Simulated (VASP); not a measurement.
# GaN (Imm2) in VASP: a series of runs

The runs below take GaN through single point, with r2SCAN.

Program: VASP 6.6.1. These are calculated values, not measurements. Logs are shortened: lines on timing, memory, paths and dates and some standing lists are left out, and cuts for length are marked.

**1. The cell of the first run**

It takes space group Imm2 (No. 44, orthorhombic). The conventional cell has a = 2.978 Å, b = 3.396 Å, c = 4.507 Å, α = 90.00°, β = 90.00°, γ = 90.00°. Ga (site symmetry mm2) has 4 N at 1.87 to 2.04 Å within 2.5 Å. N (site symmetry mm2) has 4 Ga at 1.87 to 2.04 Å within 2.5 Å.

**2. Single point, r2SCAN (strain +0.1312 x Voigt [0, 0, 0, 0, 0, 1])**

File POSCAR:

```
GaN
1.0
    0.1478296399      2.2535006075      2.2535006075
    2.2535006075      0.1478296399      2.2535006075
    2.4013302474      2.4013302474      0.0000000000
Ga N
1 1
Direct
    0.0000000000      0.0000000000      0.0000000000
    0.7500000000      0.7500000000      0.7500000000
```

File INCAR.step1:

```
ALGO     = Normal         # electronic algorithm
EDIFF    = 1E-4           # SCF threshold, eV
ENCUT    = 520            # plane-wave cutoff, eV
GGA      = PE             # functional
ISMEAR   = 0              # smearing method
LASPH    = True           # aspherical terms in the spheres
LCHARG   = False          # write CHGCAR
LREAL    = False          # projectors in reciprocal space
LWAVE    = True           # write WAVECAR
NBANDS   = 16             # bands
NELM     = 100            # most SCF steps
PREC     = Accurate       # precision mode
SIGMA    = 0.05           # smearing width, eV
```

File INCAR.step2:

```
ALGO     = Normal         # electronic algorithm
EDIFF    = 1E-7           # SCF threshold, eV
ENCUT    = 520            # plane-wave cutoff, eV
ISIF     = 2              # what is computed and relaxed
ISMEAR   = 0              # smearing method
ISTART   = 1            
LASPH    = True           # aspherical terms in the spheres
LCHARG   = False          # write CHGCAR
LMIXTAU  = True         
LREAL    = False          # projectors in reciprocal space
LWAVE    = False          # write WAVECAR
METAGGA  = R2SCAN         # meta-GGA
NBANDS   = 16             # bands
NELM     = 100            # most SCF steps
PREC     = Accurate       # precision mode
SIGMA    = 0.05           # smearing width, eV
```

File KPOINTS:

```
k-points
0
Gamma
  10 10 10
```

Potentials or basis: VASP PAW PBE potentials, release 64 (Ga_d, N).

Launch:

```sh
> cat potpaw_PBE.64/Ga_d/POTCAR potpaw_PBE.64/N/POTCAR > POTCAR
> cp INCAR.step1 INCAR
> mpirun -np 1 vasp_std > vasp.out
> cp INCAR.step2 INCAR
> mpirun -np 1 vasp_std > vasp.out
```

OUTCAR:

```text
EDIFF = 1E-7
   ENCUT = 520
   ISIF = 2
   ISMEAR = 0
   ISTART = 1
   LASPH = True
   LREAL = False
   METAGGA = R2SCAN
   NELM = 100
   PREC = Accurate

 ion  position               nearest neighbor table
   1  0.000  0.000  0.000-   2 1.87   2 1.87   2 2.04   2 2.04
   2  0.750  0.750  0.750-   1 1.87   1 1.87   1 2.04   1 2.04

  LATTYP: Found a body centered orthorhombic cell.
 ALAT       =     2.9778684403
 B/A-ratio  =     1.1404109590
 C/A-ratio  =     1.5134991036

  Lattice vectors:

 A1 = (   2.2535006075,   0.1478296399,  -2.2535006075)
 A2 = (  -2.2535006075,  -0.1478296399,  -2.2535006075)
 A3 = (   0.1478296399,   2.2535006075,   2.2535006075)

Analysis of symmetry for initial positions (statically):
=====================================================================
 Subroutine PRICEL returns:
 Original cell was already a primitive cell.

 Routine SETGRP: Setting up the symmetry group for a
 body centered orthorhombic supercell.

 Subroutine GETGRP returns: Found  4 space group operations
 (whereof  4 operations were pure point group operations)
 out of a pool of  8 trial point group operations.

The static configuration has the point symmetry C_2v.

Analysis of symmetry for dynamics (positions and initial velocities):
=====================================================================
 Subroutine PRICEL returns:
 Original cell was already a primitive cell.

 Routine SETGRP: Setting up the symmetry group for a
 body centered orthorhombic supercell.

 Subroutine GETGRP returns: Found  4 space group operations
 (whereof  4 operations were pure point group operations)
 out of a pool of  8 trial point group operations.

The dynamic configuration has the point symmetry C_2v.

 Subroutine INISYM returns: Found  4 space group operations
 (whereof  4 operations are pure point group operations),
 and found     1 'primitive' translations

----------------------------------------------------------------------------------------

                                     Primitive cell

  volume of cell :      22.7893

  direct lattice vectors                    reciprocal lattice vectors
     0.147829640  2.253500607  2.253500607    -0.237454003  0.237454003  0.221877020
     2.253500607  0.147829640  2.253500607     0.237454003 -0.237454003  0.221877020
[... 81 lines left out ...]
   LSORBIT =      F    spin-orbit coupling
   LASPH  =      T    aspherical Exc in radial PAW
   ENCUT  =  520.0 eV  38.22 Ry    6.18 a.u.   5.93  5.93  6.31*2*pi/ulx,y,z
   NELM   =    100;   NELMIN=  2; NELMDL=  0     # of ELM steps
   EDIFF  = 0.1E-06   stopping-criterion for ELM
   LREAL  =      F    real-space projection
   EDIFFG = 0.1E-05   stopping-criterion for IOM
   NSW    =      0    number of steps for IOM
   IBRION =     -1    ionic relax: 0-MD 1-quasi-New 2-CG
   NFREE  =      0    steps in history (QN), initial steepest desc. (CG)
   ISIF   =      2    stress and relaxation
   ISYM   =      2    0-nonsym 1-usesym 2-fastsym
   POTIM  = 0.5000    time-step for ionic-motion
   TEBEG  =    0.0;   TEEND  =   0.0 temperature during run
   PSTRESS=    0.0 pullay stress
   NELECT =      18.0000    total number of electrons
   NUPDOWN=      -1.0000    fix difference up-down
   EMIN   =  10.00;   EMAX   =-10.00  energy-range for DOS
   EFERMI =   0.00;   METHOD = LEGACY
   ISMEAR =     0;   SIGMA  =   0.05  broadening in eV -4-tet -1-fermi 0-gaus
   EFERMI_NEDOS =   21; number of points for ismear=-14 and -15
   IALGO  =     38    algorithm
   IMIX   =      4    mixing-type and parameters
     AMIX     =   0.40;   BMIX     =  1.00
     AMIX_MAG =   1.60;   BMIX_MAG =  1.00
  volume/ion in A,a.u.               =      11.39        76.89
  Fermi-wavevector in a.u.,A,eV,Ry     =   1.513291  2.859704 31.157997  2.290048
  Thomas-Fermi vector in A             =   2.623101
   LORBIT       =      0    0 simple, 1 ext, 2 COOP (PROOUT), +10 PAW based schemes
   METAGGA = R2SCAN    functional components
   LHFCALC =     F    Hartree Fock is set to
   AEXX    =    0.0000 exact exchange contribution
   IVDW    =     0    specifies the selected vdW correction
   LEPSILON=     F    determine dielectric tensor
   LRPA    =     F    only Hartree local field effects (RPA)
 non-spin polarized calculation
 Gauss-broadening in eV      SIGMA  =   0.05
  energy-cutoff  :      520.00
  volume of cell :       22.79
 maximum number of plane-waves:       634
   NGX = 11   NGY = 11   NGZ = 13

 number of electron      18.0000000 magnetization

 Free energy of the ion-electron system (eV)
  ---------------------------------------------------
  ext. energy  EPLUGINS =         0.00000000
  ---------------------------------------------------
  free energy    TOTEN  =       -21.64768799 eV

  energy without entropy =      -21.64768799  energy(sigma->0) =      -21.64768799

 E-fermi :   5.6146     XC(G=0): -12.6527

 val. band max:        5.3833422914   @ k =   0.0000   0.0000   0.0000
 cond. band min:       6.9017865521   @ k =   0.0000   0.0000   0.0000
 fundamental gap:      1.5184442607
 Fermi energy:         5.6145576438

 k-point     1 :       0.0000    0.0000    0.0000
  band No.  band energies     occupation
      1     -11.7847      2.00000
      2      -8.8143      2.00000
      3      -8.7996      2.00000
      4      -8.7910      2.00000
      5      -8.4443      2.00000
      6      -8.4377      2.00000
[... 433 lines left out ...]
      3      -8.6149      2.00000
      4      -8.5171      2.00000
      5      -8.3797      2.00000
      6      -7.5986      2.00000
[... 8 lines left out ...]
     15      28.2088      0.00000
     16      28.8792      0.00000

 [... further k-points ...]

------------------------ aborting loop because EDIFF is reached ----------------------------------------

  FORCE on cell =-STRESS in cart. coord.  units (eV):
  Direction    XX          YY          ZZ          XY          YZ          ZX
  --------------------------------------------------------------------------------------
  -------------------------------------------------------------------------------------
  Total        0.7295919      0.7295919      0.4326345     -3.8006363      0.0000000      0.0000000
  in kB       51.2932816     51.2932816     30.4159671   -267.2002271      0.0000000      0.0000000
  external PRESSURE =      44.3341767 kB  Pullay stress =       0.0000000 kB

 VOLUME and BASIS-vectors are now :
 -----------------------------------------------------------------------------
  energy-cutoff  :      520.00
  volume of cell :       22.79
      direct lattice vectors                 reciprocal lattice vectors
     0.147829640  2.253500607  2.253500607    -0.237454003  0.237454003  0.221877020
     2.253500607  0.147829640  2.253500607     0.237454003 -0.237454003  0.221877020
     2.401330247  2.401330247  0.000000000     0.208217924  0.208217924 -0.221877020

 POSITION                                       TOTAL-FORCE (eV/Angst)
 -----------------------------------------------------------------------------------
      0.00000      0.00000      0.00000        -0.000000     -0.000000     -1.191456
      3.60200      3.60200      3.38025         0.000000      0.000000      1.191456
 -----------------------------------------------------------------------------------
    total drift:                               -0.000001     -0.000001      0.003994

  FREE ENERGIE OF THE ION-ELECTRON SYSTEM (eV)
  ---------------------------------------------------
  free  energy   TOTEN  =       -21.6476879948 eV

  energy  without entropy=      -21.6476879948  energy(sigma->0) =      -21.64768799
```

Wall time 5.9 min (1 thread of Intel Xeon Platinum 8375C at 2.90GHz (Ice Lake), shared host); peak memory 0.2 GiB.

What came out:

```yaml
Free_energy: -21.6477 eV
Pressure: 4.4 GPa
Largest_force: 1.191 eV/Å
Band_gap_on_the_k_mesh: 1.52 eV, direct
```

Forces on the atoms (eV/Å):
```
Ga   0.000  0.000 -1.191
N    0.000  0.000  1.191
```

Stress tensor (GPa, compression positive):
```
  5.13 -26.72   0.00
-26.72   5.13   0.00
  0.00   0.00   3.04
```

Caveat: the cell differs from its parent crystal (strain +0.1312 x Voigt [0, 0, 0, 0, 0, 1]); the PAW data sets were made with another functional, which shifts forces and pressure a little.

**3. Single point, r2SCAN (strain +0.0937 x Voigt [0, 0, 0, 0, 0, 1])**

File POSCAR:

```
GaN
1.0
    0.1055765035      2.2535006075      2.2535006075
    2.2535006075      0.1055765035      2.2535006075
    2.3590771110      2.3590771110      0.0000000000
Ga N
1 1
Direct
    0.0000000000      0.0000000000      0.0000000000
    0.7500000000      0.7500000000      0.7500000000
```

File INCAR.step1:

```
PREC     = Accurate       # precision mode
ENCUT    = 520            # plane-wave cutoff, eV
ISMEAR   = 0              # smearing method
SIGMA    = 0.05           # smearing width, eV
LREAL    = False          # projectors in reciprocal space
LASPH    = True           # aspherical terms in the spheres
NELM     = 100            # most SCF steps
NBANDS   = 16             # bands
GGA      = PE             # functional
ALGO     = Normal         # electronic algorithm
EDIFF    = 1E-4           # SCF threshold, eV
LWAVE    = True           # write WAVECAR
LCHARG   = False          # write CHGCAR
```

File INCAR.step2:

```
PREC     = Accurate       # precision mode
ENCUT    = 520            # plane-wave cutoff, eV
EDIFF    = 1E-7           # SCF threshold, eV
ISMEAR   = 0              # smearing method
SIGMA    = 0.05           # smearing width, eV
LREAL    = False          # projectors in reciprocal space
LASPH    = True           # aspherical terms in the spheres
NELM     = 100            # most SCF steps
ALGO     = Normal         # electronic algorithm
ISIF     = 2              # what is computed and relaxed
LWAVE    = False          # write WAVECAR
LCHARG   = False          # write CHGCAR
METAGGA  = R2SCAN         # meta-GGA
LMIXTAU  = True         
NBANDS   = 16             # bands
ISTART   = 1
```

File KPOINTS:

```
Automatic mesh
0
Gamma
  10 10 10
```

Potentials or basis: VASP PAW PBE potentials, release 64 (Ga_d, N).

Launch:

```sh
> cat potpaw_PBE.64/Ga_d/POTCAR potpaw_PBE.64/N/POTCAR > POTCAR
> cp INCAR.step1 INCAR
> mpirun -np 1 vasp_std > vasp.out
> cp INCAR.step2 INCAR
> mpirun -np 1 vasp_std > vasp.out
```

Wall time 5.8 min (1 thread of Intel Xeon Platinum 8375C at 2.90GHz (Ice Lake), shared host); peak memory 0.2 GiB.

The run converged. Its results:

| Property | Result |
| --- | --- |
| Free energy | -21.7710 eV |
| Pressure | 2.1 GPa |
| Largest force | 0.823 eV/Å |
| Band gap on the k mesh | 1.76 eV, direct |

Forces on the atoms (eV/Å):
```
Ga   0.000  0.000 -0.823
N    0.000  0.000  0.823
```

Stress tensor (GPa, compression positive):
```
  2.49 -18.88   0.00
-18.88   2.49   0.00
  0.00   0.00   1.42
```

Levels at points of the mesh, in eV from the valence-band top:
```
           k point  band 5  band 6  band 7  band 8  band 9  band 10  band 11  band 12  band 13  band 14
(0.00, 0.00, 0.00)  -13.71  -13.71   -0.39   -0.26    0.00     1.76     9.68    11.04    12.05    18.05
(0.50, 0.00, 0.00)  -13.64  -12.39   -7.30   -1.43   -1.41     4.54     9.28     9.97    10.95    16.07
(0.50, 0.50, 0.00)  -13.63  -12.22   -6.45   -3.56   -2.39     3.26     7.48    12.36    14.26    15.35
(0.00, 0.00, 0.50)  -13.66  -12.73   -7.45   -1.05   -0.92     5.28     8.93    10.98    11.81    16.72
(0.50, 0.00, 0.50)  -13.62  -12.16   -6.43   -3.00   -2.97     3.57     7.04    12.06    14.67    15.08
```

Caveat: the cell differs from its parent crystal (strain +0.0937 x Voigt [0, 0, 0, 0, 0, 1]); the PAW data sets were made with another functional, which shifts forces and pressure a little.
